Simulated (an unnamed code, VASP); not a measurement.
# BAs in VASP and in the unnamed code

INCAR

```
SYSTEM = BAs
PREC = Accurate
ENCUT = 520
EDIFF = 1E-6
ISMEAR = -1
SIGMA = 0.02
LREAL = .FALSE.
LASPH = .TRUE.
NELM = 80
ALGO = Normal
ISIF = 2
LWAVE = .FALSE.
LCHARG = .TRUE.
GGA = PE
LELF = .TRUE.
LVHAR = .TRUE.
NBANDS = 11
```

KPOINTS

```
Automatic mesh
0
G
  10 10 10
  0 0 0
```

Contents of POSCAR:

```
BAs
1.0
   -0.0380339445      2.4016710116      2.4016710116
    2.4016710116     -0.0380339445      2.4016710116
    2.4016710116      2.4016710116     -0.0380339445
B As
1 1
Direct
   -0.0005846621     -0.0005846621     -0.0005846621
    0.2505846621      0.2505846621      0.2505846621
```

Input for the unnamed code:

```yaml
crystal:
  lattice:
    - [-0.0380339445, 2.4016710116, 2.4016710116]
    - [2.4016710116, -0.0380339445, 2.4016710116]
    - [2.4016710116, 2.4016710116, -0.0380339445]
  atoms:
    - { symbol: B, position: [-0.0005846621, -0.0005846621, -0.0005846621] }
    - { symbol: As, position: [0.2505846621, 0.2505846621, 0.2505846621] }
kpoints:
  mp_grid: { grid: [10, 10, 10] }
  band_path:
    path:
      - [0.0, 0.0, 0.0]
      - [-0.5, -0.5, 0.0]
      - [-0.375, -0.375, 0.25]
      - [-0.375, 0.0, 0.375]
      - [0.0, 0.0, 0.5]
      - [-0.5, -0.25, 0.25]
      - [0.001302, 0.403646, 0.403646]
    npoints: 1
hamiltonian:
  xc: pbe
scf:
  occupations: { method: fermi_dirac, width: 0.02 }
  n_extra_bands: 4
output:
  forces: true
  stress: true
  eigenvalues: true
```

Change from the starting cell: epitaxial_111 strain +2.0%.

Alike in both runs: task single point; functional PBE; k mesh 10 × 10 × 10; occupations fermi-dirac, width 0.02 eV; no spin polarisation.

|  | VASP | unnamed code |
| --- | --- | --- |
| version | VASP 6.6.1 | unnamed code |
| potentials or method | VASP PAW PBE potentials, release 64 (B, As) | plane waves, PAW |
| plane-wave cutoff (eV) | 520 | 420 |
| valence electrons in the cell | 8 | 18 |

|  | VASP | unnamed code | unnamed code less VASP |
| --- | --- | --- | --- |
| gap on the k mesh at the Fermi level (eV) | 1.11 | 1.11 | +0.008 |
| pressure (GPa) | -1.9 | -2.4 | -0.54 |
| traceless stress, the component that is largest in VASP (GPa) | 2.23 | 2.22 | -0.017 |
| rms of the force components (eV/Å) | 0.015 | 0.012 | -0.0036 |

Atom by atom the forces differ by 0.004 eV/Å (rms over components). VASP's potentials hold 8 valence electrons a cell and the unnamed code's 18, so a difference there can come from the potentials and not from the codes.

How long it took:

|  | VASP | unnamed code |
| --- | --- | --- |
| wall time | not given | 1.8 s |
| run on | 1 core | 2 threads |
| processor | Intel Xeon 8259CL | AMD EPYC 7R13 (Zen 3) |
| launch command | `mpirun -np 1 vasp_std > vasp.out` | `dft run input.yaml --threads 2 --pin off --max-ram 29491MiB --backend cpu --events-out ev --progress --plain --runs-dir out` |

Each time is that of a single run on a host shared with other jobs, which can slow it. A time includes anything else that the run computed. The unnamed code was a development build. These times show the scale of the cost.
